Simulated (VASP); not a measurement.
# Sc (P6_3/mmc) in VASP: relaxation of cell and atoms with revPBE

Aim: the relaxation of cell and atoms of Sc with revPBE.

All numbers are computed with VASP 6.6.1; they aren't measurements. Logs are shortened: lines on timing, memory, paths and dates and some standing lists are left out, and cuts for length are marked.

### Step 1. The cell of the first run

Symmetry: P6_3/mmc, No. 194, hexagonal system. Conventional cell: a = 3.342 Å, b = 3.342 Å, c = 5.326 Å, α = 90.00°, β = 90.00°, γ = 120.00°. Within 4.3 Å of Sc (site symmetry -6m2) lie 12 Sc at 3.29 to 3.34 Å.

### Step 2. Relaxation of cell and atoms, revPBE (25.75 Å³/atom)

The input, POSCAR:

```
Sc
1.0
    3.3417645071      0.0000000000      0.0000000000
   -1.6708822535      2.8940529566      0.0000000000
    0.0000000000      0.0000000000      5.3255142868
Sc
2
Direct
    0.6666666667      0.3333333333      0.7500000000
    0.3333333333      0.6666666667      0.2500000000
```

The input, INCAR.step1:

```
SYSTEM = Sc
ALGO = Normal ; EDIFF = 1E-7
EDIFFG = -0.002 ; ENCUT = 650
GGA = RE ; GGA_COMPAT = .False.
IBRION = 2 ; ISIF = 3
ISMEAR = 1 ; LASPH = .True.
LCHARG = .False. ; LREAL = .False.
LWAVE = .False. ; NELM = 120
NELMIN = 4 ; NSW = 80
POTIM = 0.5 ; PREC = Accurate
SIGMA = 0.05
```

The input, INCAR.step4:

```
SYSTEM = Sc
ALGO = Normal ; EDIFF = 1E-7
ENCUT = 650 ; GGA = RE
GGA_COMPAT = .False. ; ISIF = 2
ISMEAR = 1 ; LASPH = .True.
LCHARG = .False. ; LREAL = .False.
LWAVE = .False. ; NELM = 120
PREC = Accurate ; SIGMA = 0.05
```

The input, KPOINTS:

```
Automatic mesh
0
Gamma
  13 13 7
  0 0 0
```

Potentials or basis: VASP PAW PBE potentials, release 64 (Sc_sv).

Run with:

```console
cat potpaw_PBE.64/Sc_sv/POTCAR > POTCAR
cp INCAR.step1 INCAR
cp POSCAR.step1 POSCAR
mpirun -np 1 vasp_std > vasp.out
cp CONTCAR POSCAR
mpirun -np 1 vasp_std > vasp.out
cp CONTCAR POSCAR
mpirun -np 1 vasp_std > vasp.out
cp CONTCAR POSCAR
cp INCAR.step4 INCAR
mpirun -np 1 vasp_std > vasp.out
```

OUTCAR:

```text
SYSTEM = Sc
   EDIFF = 1E-7
   ENCUT = 650
   GGA = RE
   ISIF = 2
   ISMEAR = 1
   LASPH = .True.
   LREAL = .False.
   NELM = 120
   PREC = Accurate

 ion  position               nearest neighbor table
   1  0.667  0.333  0.750-   2 3.25   2 3.25   2 3.25   2 3.25   2 3.25   2 3.25
   2  0.333  0.667  0.250-   1 3.25   1 3.25   1 3.25   1 3.25   1 3.25   1 3.25

  LATTYP: Found a hexagonal cell.
 ALAT       =     3.3484895121
 C/A-ratio  =     1.5607500410

  Lattice vectors:

 A1 = (   3.3484895121,   0.0000000000,   0.0000000000)
 A2 = (  -1.6742447560,   2.8998769817,   0.0000000000)
 A3 = (   0.0000000000,   0.0000000000,   5.2261551432)

Analysis of symmetry for initial positions (statically):
=====================================================================
 Subroutine PRICEL returns:
 Original cell was already a primitive cell.

 Routine SETGRP: Setting up the symmetry group for a
 hexagonal supercell.

 Subroutine GETGRP returns: Found 24 space group operations
 (whereof 12 operations were pure point group operations)
 out of a pool of 24 trial point group operations.

The static configuration has the point symmetry D_3d.
 The point group associated with its full space group is D_6h.

Analysis of symmetry for dynamics (positions and initial velocities):
=====================================================================
 Subroutine PRICEL returns:
 Original cell was already a primitive cell.

 Routine SETGRP: Setting up the symmetry group for a
 hexagonal supercell.

 Subroutine GETGRP returns: Found 24 space group operations
 (whereof 12 operations were pure point group operations)
 out of a pool of 24 trial point group operations.

The dynamic configuration has the point symmetry D_3d.
 The point group associated with its full space group is D_6h.

 Subroutine INISYM returns: Found 24 space group operations
 (whereof 12 operations are pure point group operations),
 and found     1 'primitive' translations

----------------------------------------------------------------------------------------

                                     Primitive cell

  volume of cell :      50.7471

  direct lattice vectors                    reciprocal lattice vectors
     3.348489512  0.000000000  0.000000000     0.298642118  0.172421107  0.000000000
    -1.674244756  2.899876982  0.000000000    -0.000000000  0.344842214  0.000000000
     0.000000000  0.000000000  5.226155143     0.000000000  0.000000000  0.191345257

  length of vectors
     3.348489512  3.348489512  5.226155143     0.344842214  0.344842214  0.191345257

  position of ions in fractional coordinates (direct lattice)
     0.666666667  0.333333333  0.750000000
     0.333333333  0.666666667  0.250000000

  ion indices of the primitive-cell ions
   primitive index   ion index
                 1           1
                 2           2

----------------------------------------------------------------------------------------

 KPOINTS: Automatic mesh

Automatic generation of k-mesh.
 Grid dimensions read from file:
 generate k-points for:   13   13    7

 Generating k-lattice:

  Cartesian coordinates                     Fractional coordinates (reciprocal lattice)
     0.022972471  0.013263162  0.000000000     0.076923077  0.000000000  0.000000000
    -0.000000000  0.026526324  0.000000000     0.000000000  0.076923077  0.000000000
     0.000000000  0.000000000  0.027335037     0.000000000  0.000000000  0.142857143

  Length of vectors
     0.026526324  0.026526324  0.027335037

  Shift w.r.t. Gamma in fractional coordinates (k-lattice)
     0.000000000  0.000000000  0.000000000

 Subroutine IBZKPT returns following result:
 ===========================================

 Found     84 irreducible k-points:

 Following reciprocal coordinates:
            Coordinates               Weight
  0.000000  0.000000  0.000000      1.000000
  0.076923  0.000000  0.000000      6.000000
  0.153846  0.000000  0.000000      6.000000
  0.230769  0.000000  0.000000      6.000000
  0.307692  0.000000  0.000000      6.000000
  0.384615 -0.000000  0.000000      6.000000
[... 16 lines left out ...]
  0.076923  0.000000  0.142857     12.000000
  0.153846  0.000000  0.142857     12.000000
 [... further k-points ...]
   k-points           NKPTS =     84   k-points in BZ     NKDIM =     84   number of bands    NBANDS=     15
   number of dos      NEDOS =    301   number of ions     NIONS =      2
   total plane-waves  NPLWV =  37632
   dimension x,y,z NGX =    28 NGY =   28 NGZ =   48
   dimension x,y,z NGXF=    56 NGYF=   56 NGZF=   96
   ions per type =               2
   NGX,Y,Z   is equivalent  to a cutoff of  13.90, 13.90, 15.27 a.u.
   NGXF,Y,Z  is equivalent  to a cutoff of  27.80, 27.80, 30.54 a.u.
 SYSTEM =  Sc
   PREC   = accura    normal or accurate (medium, high low for compatibility)
   ISTART =      0    job   : 0-new  1-cont  2-samecut
   ICHARG =      2    charge: 1-file 2-atom 10-const
   ISPIN  =      1    spin polarized calculation?
   LNONCOLLINEAR =      F non collinear calculations
   LSORBIT =      F    spin-orbit coupling
   LASPH  =      T    aspherical Exc in radial PAW
   ENCUT  =  650.0 eV  47.77 Ry    6.91 a.u.   6.96  6.96 10.86*2*pi/ulx,y,z
   NELM   =    120;   NELMIN=  2; NELMDL=  0     # of ELM steps
   EDIFF  = 0.1E-06   stopping-criterion for ELM
   LREAL  =      F    real-space projection
   EDIFFG = 0.1E-05   stopping-criterion for IOM
   NSW    =      0    number of steps for IOM
   IBRION =     -1    ionic relax: 0-MD 1-quasi-New 2-CG
   NFREE  =      0    steps in history (QN), initial steepest desc. (CG)
   ISIF   =      2    stress and relaxation
   ISYM   =      2    0-nonsym 1-usesym 2-fastsym
   POTIM  = 0.5000    time-step for ionic-motion
   TEBEG  =    0.0;   TEEND  =   0.0 temperature during run

   SCALEE = 1.0000    scale energy and forces
   PSTRESS=    0.0 pullay stress
   NELECT =      22.0000    total number of electrons
   NUPDOWN=      -1.0000    fix difference up-down
   EMIN   =  10.00;   EMAX   =-10.00  energy-range for DOS
   EFERMI =   0.00;   METHOD = LEGACY
   ISMEAR =     1;   SIGMA  =   0.05  broadening in eV -4-tet -1-fermi 0-gaus
   EFERMI_NEDOS =   21; number of points for ismear=-14 and -15
   IALGO  =     38    algorithm
   IMIX   =      4    mixing-type and parameters
     AMIX     =   0.40;   BMIX     =  1.00
     AMIX_MAG =   1.60;   BMIX_MAG =  1.00
  volume/ion in A,a.u.               =      25.37       171.23
  Fermi-wavevector in a.u.,A,eV,Ry     =   1.239021  2.341411 20.887309  1.535174
  Thomas-Fermi vector in A             =   2.373522
   LORBIT       =      0    0 simple, 1 ext, 2 COOP (PROOUT), +10 PAW based schemes
   GGA     = RE    functional components
   LHFCALC =     F    Hartree Fock is set to
   AEXX    =    0.0000 exact exchange contribution
   IVDW    =     0    specifies the selected vdW correction
   LEPSILON=     F    determine dielectric tensor
   LRPA    =     F    only Hartree local field effects (RPA)

   CSHIFT  =0.1000    complex shift for real part using Kramers Kronig

   OMEGAMAX=  -1.0    maximum frequency
 non-spin polarized calculation
 Methfessel and Paxton  Order N= 1 SIGMA  =   0.05
  energy-cutoff  :      650.00
  volume of cell :       50.75
 maximum number of plane-waves:      1929
 NGX is ok and might be reduce to    28

 number of electron      22.0000001 magnetization

 Free energy of the ion-electron system (eV)
  ---------------------------------------------------
  ext. energy  EPLUGINS =         0.00000000
  ---------------------------------------------------
  free energy    TOTEN  =       -11.99361391 eV

  energy without entropy =      -11.99302197  energy(sigma->0) =      -11.99341659

 E-fermi :   3.6025     XC(G=0):  -9.6734

 val. band max:        3.5902656470   @ k =   0.4615   0.0000   0.4286
 cond. band min:       3.6040579695   @ k =   0.3077   0.1538   0.2857
 fundamental gap:      0.0137923225
 Fermi energy:         3.6025143991

 k-point     1 :       0.0000    0.0000    0.0000
  band No.  band energies     occupation
      1     -46.0053      2.00000
      2     -45.9440      2.00000
      3     -24.7534      2.00000
      4     -24.4562      2.00000
      5     -24.4562      2.00000
      6     -24.3967      2.00000
      7     -24.3967      2.00000
      8     -24.3645      2.00000
      9      -1.4808      2.00000
     10       2.0046      2.00000
     11       4.1090     -0.00000
     12       5.1635      0.00000
     13       5.1635      0.00000
     14       5.4027      0.00000
     15       5.5910      0.00000

 k-point     2 :       0.0769    0.0000    0.0000
  band No.  band energies     occupation
      1     -46.0029      2.00000
      2     -45.9432      2.00000
      3     -24.7465      2.00000
      4     -24.4693      2.00000
      5     -24.4608      2.00000
      6     -24.4106      2.00000
      7     -24.3984      2.00000
      8     -24.3678      2.00000
      9      -1.3554      2.00000
     10       2.1087      2.00000
     11       4.0061     -0.00000
     12       4.9406      0.00000
     13       5.2530      0.00000
     14       5.5034      0.00000
     15       5.5717      0.00000

 k-point     3 :       0.1538    0.0000    0.0000
  band No.  band energies     occupation
      1     -45.9961      2.00000
      2     -45.9410      2.00000
      3     -24.7266      2.00000
      4     -24.5059      2.00000
      5     -24.4732      2.00000
      6     -24.4484      2.00000
      7     -24.4034      2.00000
      8     -24.3776      2.00000
      9      -0.9891      2.00000
     10       2.3927      2.00000
     11       3.7608     -0.00007
     12       4.5565     -0.00000
     13       5.3074      0.00000
     14       5.5141      0.00000
     15       5.5588      0.00000

 k-point     4 :       0.2308    0.0000    0.0000
  band No.  band energies     occupation
      1     -45.9862      2.00000
      2     -45.9384      2.00000
      3     -24.6962      2.00000
      4     -24.5580      2.00000
      5     -24.5003      2.00000
      6     -24.4900      2.00000
      7     -24.4111      2.00000
      8     -24.3938      2.00000
      9      -0.4117      2.00000
     10       2.7542      2.00000
     11       3.4812      2.00319
     12       4.1376     -0.00000
     13       5.1047      0.00000
     14       5.3302      0.00000
     15       5.3798      0.00000
[... 307 lines left out ...]
 k-point    22 :       0.0000    0.0000    0.1429
  band No.  band energies     occupation
      1     -46.0023      2.00000
      2     -45.9470      2.00000
      3     -24.7347      2.00000
      4     -24.4533      2.00000
      5     -24.4533      2.00000
      6     -24.3997      2.00000
      7     -24.3997      2.00000
      8     -24.3844      2.00000
      9      -1.3465      2.00000
     10       1.7931      2.00000
     11       4.0839     -0.00000
     12       5.0995      0.00000
     13       5.0995      0.00000
     14       5.3139      0.00000
     15       5.5109      0.00000

 k-point    23 :       0.0769    0.0000    0.1429
  band No.  band energies     occupation
      1     -45.9999      2.00000
      2     -45.9461      2.00000
      3     -24.7288      2.00000
      4     -24.4659      2.00000
      5     -24.4577      2.00000
      6     -24.4183      2.00000
      7     -24.4015      2.00000
      8     -24.3823      2.00000
      9      -1.2228      2.00000
     10       1.8973      2.00000
     11       3.9820     -0.00000
     12       4.9241      0.00000
     13       5.1755      0.00000
     14       5.3645      0.00000
     15       5.4619      0.00000

 k-point    24 :       0.1538    0.0000    0.1429
  band No.  band energies     occupation
      1     -45.9934      2.00000
      2     -45.9438      2.00000
      3     -24.7123      2.00000
      4     -24.5008      2.00000
      5     -24.4697      2.00000
      6     -24.4596      2.00000
      7     -24.4069      2.00000
      8     -24.3867      2.00000
      9      -0.8616      2.00000
     10       2.1836      2.00000
     11       3.7438     -0.00048
     12       4.5743     -0.00000
     13       5.2905      0.00000
     14       5.3538      0.00000
     15       5.3591      0.00000

 [... further k-points ...]

------------------------ aborting loop because EDIFF is reached ----------------------------------------

  FORCE on cell =-STRESS in cart. coord.  units (eV):
  Direction    XX          YY          ZZ          XY          YZ          ZX
  --------------------------------------------------------------------------------------
  -------------------------------------------------------------------------------------
  Total        0.0018025      0.0018025     -0.0031649      0.0000000      0.0000000     -0.0000000
  in kB        0.0569097      0.0569097     -0.0999225      0.0000000      0.0000000     -0.0000000
  external PRESSURE =       0.0046323 kB  Pullay stress =       0.0000000 kB

 VOLUME and BASIS-vectors are now :
 -----------------------------------------------------------------------------
  energy-cutoff  :      650.00
  volume of cell :       50.75
      direct lattice vectors                 reciprocal lattice vectors
     3.348489512  0.000000000  0.000000000     0.298642118  0.172421107  0.000000000
    -1.674244756  2.899876982  0.000000000    -0.000000000  0.344842214  0.000000000
     0.000000000  0.000000000  5.226155143     0.000000000  0.000000000  0.191345257

 POSITION                                       TOTAL-FORCE (eV/Angst)
 -----------------------------------------------------------------------------------
      1.67424      0.96663      3.91962         0.000000     -0.000000      0.000000
     -0.00000      1.93325      1.30654        -0.000000      0.000000      0.000000
 -----------------------------------------------------------------------------------
    total drift:                                0.000000     -0.000000      0.000000

  FREE ENERGIE OF THE ION-ELECTRON SYSTEM (eV)
  ---------------------------------------------------
  free  energy   TOTEN  =       -11.9936139076 eV

  energy  without entropy=      -11.9930219693  energy(sigma->0) =      -11.99341659
```

It took 9.9 min on 1 thread of Intel Xeon Platinum 8488C (Sapphire Rapids), shared host; peak memory 0.24 GiB.

What came out:

```yaml
Free_energy: -11.9936 eV
Relaxed_volume: 25.37 Å³/atom
Relaxed_cell: a = 3.348 Å, b = 3.348 Å, c = 5.226 Å, α = 90.00°, β = 90.00°, γ = 120.00°
Space_group_after_relaxing_to_0.1_Å: P6_3/mmc (No. 194)
Energy_gained_by_relaxing: 2.6 meV/atom
Ionic_steps: 13
Pressure_after_relaxing: 0.0 GPa
Band_gap_on_the_k_mesh: zero (bands 11 and 12 overlap by 1.27 eV)
```

Step by step:
| step | energy change (eV) | largest force (eV/Å) | pressure (GPa) | volume (Å³) |
| --- | --- | --- | --- | --- |
| 1 | 0.0000 | 0.0000 | -0.71 | 51.50 |
| 2 | -0.0048 | 0.0000 | 0.13 | 50.65 |
| 3 | -0.0049 | 0.0000 | 0.21 | 50.57 |
| 4 | -0.0052 | 0.0000 | 0.00 | 50.76 |
| 5 | -0.0052 | 0.0000 | -0.05 | 50.80 |
| 6 | -0.0053 | 0.0000 | -0.01 | 50.76 |
| 7 | -0.0053 | 0.0000 | -0.01 | 50.75 |
| 8 | -0.0053 | 0.0000 | 0.01 | 50.73 |
| 9 | -0.0053 | 0.0000 | 0.01 | 50.74 |
| 10 | -0.0053 | 0.0000 | 0.01 | 50.74 |
| 11 | -0.0053 | 0.0000 | 0.00 | 50.75 |
| 12 | -0.0052 | 0.0000 | 0.00 | 50.75 |
| 13 | -0.0052 | 0.0000 | 0.00 | 50.75 |

Final structure:
```
CELL_PARAMETERS angstrom
3.34849 0.00000 0.00000
-1.67424 2.89988 0.00000
0.00000 0.00000 5.22616
ATOMIC_POSITIONS crystal
Sc 0.66667 0.33333 0.75000
Sc 0.33333 0.66667 0.25000
```

Levels at points of the mesh, in eV from the Fermi level:
```csv
k point,band 9,band 10,band 11,band 12,band 13,band 14
"(0.00, 0.00, 0.00)",-5.08,-1.60,0.51,1.56,1.56,1.80
```

Caveat: the PAW data sets were made with another functional, which shifts forces and pressure a little.
